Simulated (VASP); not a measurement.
# SrTiO3 (P4/mmm) in VASP: single point with LDA

Aim: the single point of SrTiO3 with LDA.

All numbers are computed with VASP 6.6.1; they aren't measurements. Logs are shortened: lines on timing, memory, paths and dates and some standing lists are left out, and cuts for length are marked.

## (1) The cell of the first run

Symmetry: P4/mmm, No. 123, tetragonal system. The conventional cell has a = 3.975 Å, b = 3.975 Å, c = 3.791 Å, α = 90.00°, β = 90.00°, γ = 90.00°. Within 3.6 Å of Sr (site symmetry 4/mmm) lie 12 O at 2.75 to 2.81 Å and 8 Ti at 3.39 Å. Ti (site symmetry 4/mmm) has 6 O at 1.90 to 1.99 Å within 2.5 Å. O (site symmetry mmm) has 2 Ti at 1.99 Å within 2.6 Å. O (site symmetry 4/mmm) has 2 Ti at 1.90 Å within 2.5 Å.

## (2) Single point, LDA

INCAR reads:

```
SYSTEM = SrTiO3
ALGO = Normal
EDIFF = 1E-6
ENCUT = 600
GGA = CA
GGA_COMPAT = .FALSE.
ISIF = 2
ISMEAR = 0
LASPH = .TRUE.
LCHARG = .TRUE.
LELF = .TRUE.
LREAL = .FALSE.
LVHAR = .TRUE.
LWAVE = .FALSE.
NBANDS = 28
NELM = 120
PREC = Accurate
SIGMA = 0.1
```

KPOINTS reads:

```
k-points
0
G
  9 9 9
  0 0 0
```

POSCAR reads:

```
SrTiO3
1.0
    3.9749643228      0.0000000000      0.0000000000
    0.0000000000      3.9749643228      0.0000000000
    0.0000000000      0.0000000000      3.7906243193
Sr Ti O
1 1 3
Direct
    0.0000000000      0.0000000000      0.0000000000
    0.5000000000      0.5000000000      0.5000000000
    0.0000000000      0.5000000000      0.5000000000
    0.5000000000      0.0000000000      0.5000000000
    0.5000000000      0.5000000000      0.0000000000
```

Potentials or basis: VASP PAW LDA potentials, release 64 (Sr_sv, Ti_sv, O).

Command:

```
$ cat potpaw_LDA.64/Sr_sv/POTCAR potpaw_LDA.64/Ti_sv/POTCAR potpaw_LDA.64/O/POTCAR > POTCAR
$ mpirun -np 1 vasp_std > vasp.out
```

OUTCAR:

```text
SYSTEM = SrTiO3
   EDIFF = 1E-6
   ENCUT = 600
   GGA = CA
   ISIF = 2
   ISMEAR = 0
   LASPH = .TRUE.
   LREAL = .FALSE.
   NELM = 120
   PREC = Accurate

 ion  position               nearest neighbor table
   1  0.000  0.000  0.000-   3 2.75   4 2.75   3 2.75   4 2.75   3 2.75   3 2.75   4 2.75   4 2.75
                             5 2.81   5 2.81   5 2.81   5 2.81   2 3.39   2 3.39   2 3.39   2 3.39
   2  0.500  0.500  0.500-   5 1.90   5 1.90   3 1.99   4 1.99   4 1.99   3 1.99   1 3.39   1 3.39
                             1 3.39   1 3.39   1 3.39   1 3.39   1 3.39   1 3.39
   3  0.000  0.500  0.500-   2 1.99   2 1.99   1 2.75   1 2.75   1 2.75   1 2.75
   4  0.500  0.000  0.500-   2 1.99   2 1.99   1 2.75   1 2.75   1 2.75   1 2.75
   5  0.500  0.500  0.000-   2 1.90   2 1.90   1 2.81   1 2.81   1 2.81   1 2.81

  LATTYP: Found a simple tetragonal cell.
 ALAT       =     3.9749643228
 C/A-ratio  =     0.9536247401

  Lattice vectors:

 A1 = (   3.9749643228,   0.0000000000,   0.0000000000)
 A2 = (   0.0000000000,   3.9749643228,   0.0000000000)
 A3 = (   0.0000000000,   0.0000000000,   3.7906243193)

Analysis of symmetry for initial positions (statically):
=====================================================================
 Subroutine PRICEL returns:
 Original cell was already a primitive cell.

 Routine SETGRP: Setting up the symmetry group for a
 simple tetragonal supercell.

 Subroutine GETGRP returns: Found 16 space group operations
 (whereof 16 operations were pure point group operations)
 out of a pool of 16 trial point group operations.

The static configuration has the point symmetry D_4h.

Analysis of symmetry for dynamics (positions and initial velocities):
=====================================================================
 Subroutine PRICEL returns:
 Original cell was already a primitive cell.

 Routine SETGRP: Setting up the symmetry group for a
 simple tetragonal supercell.

 Subroutine GETGRP returns: Found 16 space group operations
 (whereof 16 operations were pure point group operations)
 out of a pool of 16 trial point group operations.

The dynamic configuration has the point symmetry D_4h.

 Subroutine INISYM returns: Found 16 space group operations
 (whereof 16 operations are pure point group operations),
 and found     1 'primitive' translations

----------------------------------------------------------------------------------------

                                     Primitive cell

  volume of cell :      59.8932

  direct lattice vectors                    reciprocal lattice vectors
     3.974964323  0.000000000  0.000000000     0.251574585  0.000000000  0.000000000
     0.000000000  3.974964323  0.000000000     0.000000000  0.251574585  0.000000000
     0.000000000  0.000000000  3.790624319     0.000000000  0.000000000  0.263808786

  length of vectors
     3.974964323  3.974964323  3.790624319     0.251574585  0.251574585  0.263808786

  position of ions in fractional coordinates (direct lattice)
     0.000000000  0.000000000  0.000000000
     0.500000000  0.500000000  0.500000000
     0.000000000  0.500000000  0.500000000
     0.500000000  0.000000000  0.500000000
     0.500000000  0.500000000  0.000000000

  ion indices of the primitive-cell ions
   primitive index   ion index
                 1           1
                 2           2
                 3           3
                 4           4
                 5           5

----------------------------------------------------------------------------------------

 KPOINTS: k-points

Automatic generation of k-mesh.
 Grid dimensions read from file:
 generate k-points for:    9    9    9

 Generating k-lattice:

  Cartesian coordinates                     Fractional coordinates (reciprocal lattice)
     0.027952732  0.000000000  0.000000000     0.111111111  0.000000000  0.000000000
     0.000000000  0.027952732  0.000000000     0.000000000  0.111111111  0.000000000
     0.000000000  0.000000000  0.029312087     0.000000000  0.000000000  0.111111111

  Length of vectors
     0.027952732  0.027952732  0.029312087

  Shift w.r.t. Gamma in fractional coordinates (k-lattice)
     0.000000000  0.000000000  0.000000000

 Subroutine IBZKPT returns following result:
 ===========================================

 Found     75 irreducible k-points:

 Following reciprocal coordinates:
            Coordinates               Weight
  0.000000  0.000000  0.000000      1.000000
  0.111111  0.000000  0.000000      4.000000
  0.222222  0.000000  0.000000      4.000000
  0.333333  0.000000  0.000000      4.000000
  0.444444  0.000000  0.000000      4.000000
  0.111111  0.111111  0.000000      4.000000
[... 16 lines left out ...]
  0.333333  0.111111  0.111111     16.000000
  0.444444  0.111111  0.111111     16.000000
 [... further k-points ...]
   k-points           NKPTS =     75   k-points in BZ     NKDIM =     75   number of bands    NBANDS=     28
   number of dos      NEDOS =    301   number of ions     NIONS =      5
   total plane-waves  NPLWV =  30720
   dimension x,y,z NGX =    32 NGY =   32 NGZ =   30
   dimension x,y,z NGXF=    64 NGYF=   64 NGZF=   60
   ions per type =               1   1   3
   NGX,Y,Z   is equivalent  to a cutoff of  13.38, 13.38, 13.16 a.u.
   NGXF,Y,Z  is equivalent  to a cutoff of  26.77, 26.77, 26.31 a.u.
 SYSTEM =  SrTiO3
   PREC   = accura    normal or accurate (medium, high low for compatibility)
   ISTART =      0    job   : 0-new  1-cont  2-samecut
   ICHARG =      2    charge: 1-file 2-atom 10-const
   ISPIN  =      1    spin polarized calculation?
   LNONCOLLINEAR =      F non collinear calculations
   LSORBIT =      F    spin-orbit coupling
   LASPH  =      T    aspherical Exc in radial PAW
   ENCUT  =  600.0 eV  44.10 Ry    6.64 a.u.   7.94  7.94  7.57*2*pi/ulx,y,z
   NELM   =    120;   NELMIN=  2; NELMDL= -5     # of ELM steps
   EDIFF  = 0.1E-05   stopping-criterion for ELM
   LREAL  =      F    real-space projection
   EDIFFG = 0.1E-04   stopping-criterion for IOM
   NSW    =      0    number of steps for IOM
   IBRION =     -1    ionic relax: 0-MD 1-quasi-New 2-CG
   NFREE  =      0    steps in history (QN), initial steepest desc. (CG)
   ISIF   =      2    stress and relaxation
   ISYM   =      2    0-nonsym 1-usesym 2-fastsym
   POTIM  = 0.5000    time-step for ionic-motion
   TEBEG  =    0.0;   TEEND  =   0.0 temperature during run
   PSTRESS=    0.0 pullay stress
   NELECT =      40.0000    total number of electrons
   NUPDOWN=      -1.0000    fix difference up-down
   EMIN   =  10.00;   EMAX   =-10.00  energy-range for DOS
   EFERMI =   0.00;   METHOD = LEGACY
   ISMEAR =     0;   SIGMA  =   0.10  broadening in eV -4-tet -1-fermi 0-gaus
   EFERMI_NEDOS =   21; number of points for ismear=-14 and -15
   IALGO  =     38    algorithm
   IMIX   =      4    mixing-type and parameters
     AMIX     =   0.40;   BMIX     =  1.00
     AMIX_MAG =   1.60;   BMIX_MAG =  1.00
  volume/ion in A,a.u.               =      11.98        80.84
  Fermi-wavevector in a.u.,A,eV,Ry     =   1.430987  2.704174 27.860982  2.047724
  Thomas-Fermi vector in A             =   2.550773
   LORBIT       =      0    0 simple, 1 ext, 2 COOP (PROOUT), +10 PAW based schemes
   GGA     = CA    functional components
   LHFCALC =     F    Hartree Fock is set to
   AEXX    =    0.0000 exact exchange contribution
   IVDW    =     0    specifies the selected vdW correction
   LEPSILON=     F    determine dielectric tensor
   LRPA    =     F    only Hartree local field effects (RPA)
 non-spin polarized calculation
 Gauss-broadening in eV      SIGMA  =   0.10
  energy-cutoff  :      600.00
  volume of cell :       59.89
 maximum number of plane-waves:      2026
 NGX is ok and might be reduce to    32

 number of electron      39.9999996 magnetization

 Free energy of the ion-electron system (eV)
  ---------------------------------------------------
  ext. energy  EPLUGINS =         0.00000000
  ---------------------------------------------------
  free energy    TOTEN  =       -44.06497336 eV

  energy without entropy =      -44.06497336  energy(sigma->0) =      -44.06497336

 E-fermi :   4.2531     XC(G=0): -11.7648

 val. band max:        3.7926321731   @ k =   0.4444   0.4444   0.4444
 cond. band min:       5.5145322282   @ k =   0.0000   0.0000   0.0000
 fundamental gap:      1.7219000550
 Fermi energy:         4.2531068141

 k-point     1 :       0.0000    0.0000    0.0000
  band No.  band energies     occupation
      1     -51.9154      2.00000
      2     -28.6811      2.00000
      3     -28.6044      2.00000
      4     -28.5491      2.00000
      5     -28.5491      2.00000
      6     -13.3285      2.00000
[... 20 lines left out ...]
     27       9.2606      0.00000
     28       9.8231      0.00000

 k-point     2 :       0.1111    0.0000    0.0000
  band No.  band energies     occupation
      1     -51.9153      2.00000
      2     -28.6907      2.00000
      3     -28.6041      2.00000
      4     -28.5487      2.00000
      5     -28.5438      2.00000
      6     -13.3481      2.00000
[... 20 lines left out ...]
     27       9.4542      0.00000
     28      10.0901      0.00000

 k-point     3 :       0.2222    0.0000    0.0000
  band No.  band energies     occupation
      1     -51.9149      2.00000
      2     -28.7131      2.00000
      3     -28.6034      2.00000
      4     -28.5480      2.00000
      5     -28.5323      2.00000
      6     -13.4202      2.00000
[... 20 lines left out ...]
     27       9.9587      0.00000
     28      10.8665      0.00000

 k-point     4 :       0.3333    0.0000    0.0000
  band No.  band energies     occupation
      1     -51.9145      2.00000
      2     -28.7368      2.00000
      3     -28.6026      2.00000
      4     -28.5472      2.00000
      5     -28.5209      2.00000
      6     -13.5252      2.00000
[... 20 lines left out ...]
     27      10.5673      0.00000
     28      11.9111      0.00000

 k-point     5 :       0.4444    0.0000    0.0000
  band No.  band energies     occupation
      1     -51.9142      2.00000
      2     -28.7515      2.00000
      3     -28.6021      2.00000
      4     -28.5466      2.00000
      5     -28.5142      2.00000
      6     -13.5994      2.00000
[... 20 lines left out ...]
     27      10.9908      0.00000
     28      11.8325      0.00000

 k-point     6 :       0.1111    0.1111    0.0000
  band No.  band energies     occupation
      1     -51.9151      2.00000
      2     -28.6965      2.00000
      3     -28.6038      2.00000
      4     -28.5557      2.00000
      5     -28.5351      2.00000
      6     -13.3548      2.00000
[... 463 lines left out ...]
      5     -28.5344      2.00000
      6     -13.3058      2.00000
[... 20 lines left out ...]
     27       9.8640      0.00000
     28      10.5348      0.00000

 k-point    22 :       0.2222    0.1111    0.1111
  band No.  band energies     occupation
      1     -51.9145      2.00000
      2     -28.7121      2.00000
      3     -28.6111      2.00000
      4     -28.5583      2.00000
      5     -28.5272      2.00000
      6     -13.3319      2.00000
[... 20 lines left out ...]
     27      10.3298      0.00000
     28      11.0376      0.00000

 k-point    23 :       0.3333    0.1111    0.1111
  band No.  band energies     occupation
      1     -51.9140      2.00000
      2     -28.7253      2.00000
      3     -28.6139      2.00000
      4     -28.5564      2.00000
      5     -28.5242      2.00000
      6     -13.3980      2.00000
[... 20 lines left out ...]
     27      10.9028      0.00000
     28      11.8196      0.00000

 k-point    24 :       0.4444    0.1111    0.1111
  band No.  band energies     occupation
      1     -51.9138      2.00000
      2     -28.7354      2.00000
      3     -28.6142      2.00000
      4     -28.5535      2.00000
      5     -28.5241      2.00000
      6     -13.4540      2.00000
[... 20 lines left out ...]
     27      11.2915      0.00000
     28      12.2058      0.00000

 [... further k-points ...]
[... 5 lines left out ...]
  --------------------------------------------------------------------------------------
  -------------------------------------------------------------------------------------
  Total       -4.0235903     -4.0235903      0.3653760      0.0000000     -0.0000000      0.0000000
  in kB     -107.6334164   -107.6334164      9.7740227      0.0000000     -0.0000000      0.0000000
  external PRESSURE =     -68.4976033 kB  Pullay stress =       0.0000000 kB

 VOLUME and BASIS-vectors are now :
 -----------------------------------------------------------------------------
  energy-cutoff  :      600.00
  volume of cell :       59.89
      direct lattice vectors                 reciprocal lattice vectors
     3.974964323  0.000000000  0.000000000     0.251574585  0.000000000  0.000000000
     0.000000000  3.974964323  0.000000000     0.000000000  0.251574585  0.000000000
     0.000000000  0.000000000  3.790624319     0.000000000  0.000000000  0.263808786

 POSITION                                       TOTAL-FORCE (eV/Angst)
 -----------------------------------------------------------------------------------
      0.00000      0.00000      0.00000         0.000000      0.000000      0.000000
      1.98748      1.98748      1.89531         0.000000      0.000000      0.000000
      0.00000      1.98748      1.89531         0.000000      0.000000      0.000000
      1.98748      0.00000      1.89531         0.000000      0.000000      0.000000
      1.98748      1.98748      0.00000         0.000000      0.000000      0.000000
 -----------------------------------------------------------------------------------
    total drift:                                0.000000     -0.000000     -0.000000

  FREE ENERGIE OF THE ION-ELECTRON SYSTEM (eV)
  ---------------------------------------------------
  free  energy   TOTEN  =       -44.0649733615 eV

  energy  without entropy=      -44.0649733615  energy(sigma->0) =      -44.06497336
```

Run time: 1.9 min. Hardware: 1 thread of Intel Xeon (Emerald Rapids), shared host; peak memory 0.27 GiB.

What came out:

| Property | Result |
| --- | --- |
| Free energy | -44.0650 eV |
| Pressure | -6.8 GPa |
| Band gap on the k mesh | 1.72 eV (least direct gap 2.01 eV) |

Stress tensor (GPa, compression positive):
```
-10.76   0.00   0.00
  0.00 -10.76   0.00
  0.00   0.00   0.98
```

Caveat: the stress differs along the axes, from -11 to 1 GPa. A k mesh can miss the band edges.
